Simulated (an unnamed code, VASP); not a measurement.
## VPdC4N4 in VASP and in the unnamed code

Contents of INCAR:

```
SYSTEM = VPdC4N4
ALGO = Normal
EDIFF = 1E-6
ENCUT = 520
GGA = PE
ISIF = 2
ISMEAR = 0
ISPIN = 2
LASPH = .True.
LCHARG = .False.
LMAXMIX = 4
LORBIT = 11
LREAL = .False.
LWAVE = .False.
MAGMOM = 2 0 0 0 0 0 0 0 0 0
NBANDS = 44
NELM = 150
PREC = Accurate
SIGMA = 0.1
```

KPOINTS

```
k-points
0
Gamma
  4 4 4
  0 0 0
```

The input POSCAR:

```
VPdC4N4
1.0
    5.9086026500      0.0000000000      0.0000000000
    0.0000000000      5.9086026500      0.0000000000
    0.0000000000      0.0000000000      5.9086026500
V Pd C N
1 1 4 4
Direct
    0.0000000000      0.0000000000      0.0000000000
    0.5000000000      0.5000000000      0.5000000000
    0.1873167900      0.1873167900      0.1873167900
    0.1873167900      0.8126832100      0.8126832100
    0.8126832100      0.1873167900      0.8126832100
    0.8126832100      0.8126832100      0.1873167900
    0.3016415900      0.3016415900      0.3016415900
    0.3016415900      0.6983584100      0.6983584100
    0.6983584100      0.3016415900      0.6983584100
    0.6983584100      0.6983584100      0.3016415900
```

Input for the unnamed code:

```yaml
crystal:
  lattice:
    - [5.90860265, 0.0, 0.0]
    - [0.0, 5.90860265, 0.0]
    - [0.0, 0.0, 5.90860265]
  atoms:
    - { symbol: V, position: [0.0, 0.0, 0.0], spin: 2.0 }
    - { symbol: Pd, position: [0.5, 0.5, 0.5] }
    - { symbol: C, position: [0.18731679, 0.18731679, 0.18731679] }
    - { symbol: C, position: [0.18731679, 0.81268321, 0.81268321] }
    - { symbol: C, position: [0.81268321, 0.18731679, 0.81268321] }
    - { symbol: C, position: [0.81268321, 0.81268321, 0.18731679] }
    - { symbol: "N", position: [0.30164159, 0.30164159, 0.30164159] }
    - { symbol: "N", position: [0.30164159, 0.69835841, 0.69835841] }
    - { symbol: "N", position: [0.69835841, 0.30164159, 0.69835841] }
    - { symbol: "N", position: [0.69835841, 0.69835841, 0.30164159] }
basis:
  ecutwfc: 420
kpoints:
  mp_grid: { grid: [4, 4, 4] }
hamiltonian:
  xc: pbe
scf:
  occupations: { method: gaussian, width: 0.1 }
  lower_state_search: "off"
output:
  forces: true
  stress: true
  eigenvalues: true
  populations: true
magnetization:
  spin_polarized: true
```

Alike in both runs: task single point; functional PBE; k mesh 4 × 4 × 4; occupations gaussian, width 0.1 eV; collinear spin.

```csv
,VASP,unnamed code
version,VASP 6.6.1,unnamed code
potentials or method,"VASP PAW PBE potentials, release 64 (V_sv, Pd, C, N)","scalar-relativistic, plane waves, PAW"
plane-wave cutoff (eV),520,420
valence electrons in the cell,59,67
```

VASP gave:

* gap on the k mesh at the Fermi level (eV): none
* pressure (GPa): 4.9
* rms of the force components (eV/Å): 0.333
* net moment per atom (μB): 0.10
* size of the moment on the site where the two differ most (μB): 1.30

Q: What did the unnamed code give for the same quantities?

A: gap on the k mesh at the Fermi level (eV): none; pressure (GPa): 4.6; rms of the force components (eV/Å): 0.211; net moment per atom (μB): 0.10; size of the moment on the site where the two differ most (μB): 0.98.

Site moments also hang on the region over which each program counts them. Atom by atom the forces differ by 0.190 eV/Å (rms over components). A gap of «none» marks a metal or a gap that the smearing closes. With one functional, cell and mesh, what is left measures potentials, basis and numerics. VASP's potentials hold 59 valence electrons a cell and the unnamed code's 67, so a difference there can come from the potentials and not from the codes.

Noted on VASP's run: the standard files for N, O and F lose accuracy on very short bonds.

Time and hardware:

|  | VASP | unnamed code |
| --- | --- | --- |
| wall time | not given | 10 s |
| run on | 1 core | 1 thread |
| processor | Intel Xeon Platinum 8259CL (Skylake/Cascade Lake) | AMD EPYC 9R45 (Zen 5) |
| launch command | `mpirun -np 1 vasp_std > vasp.out` | `dft run input.yaml --threads 1 --pin off --max-ram 2560MiB --backend cpu --events-out ev --progress --plain --runs-dir out` |

Each time is that of a single run on a host shared with other jobs, which can slow it. A time includes anything else that the run computed. The unnamed code was a development build. These times show the scale of the cost.
